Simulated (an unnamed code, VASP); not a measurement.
**Two plane-wave programs on Ca2Se**

```
CELL_PARAMETERS angstrom
0.00000 3.74422 3.74422
3.74422 0.00000 3.74422
3.74422 3.74422 0.00000
ATOMIC_POSITIONS crystal
Ca 0.75000 0.75000 0.75000
Ca 0.50000 0.50000 0.50000
Se 0.00000 0.00000 0.00000
```

Alike in both runs: functional PBE; k mesh 10 × 10 × 10; occupations gaussian, width 0.1 eV; no spin polarisation.

The unnamed code relaxed the structure, and its values are those at the end. VASP's run is a single point on that final structure, the one shown.

```csv
,VASP,unnamed code
version,VASP 6.6.1,unnamed code
potentials or method,"VASP PAW PBE potentials, release 64 (Ca_sv, Se), cutoff 520 eV","scalar-relativistic, plane waves, PAW"
valence electrons in the cell,26,36
```

|  | VASP | unnamed code | unnamed code less VASP |
| --- | --- | --- | --- |
| gap on the k mesh at the Fermi level (eV) | none | none | - |
| pressure (GPa) | 0.0 | 0.0 | -0.03 |

A gap of «none» marks a metal or a gap that the smearing closes. With one functional, cell and mesh, what is left measures potentials, basis and numerics. VASP's potentials hold 26 valence electrons a cell and the unnamed code's 36, so a difference there can come from the potentials and not from the codes.
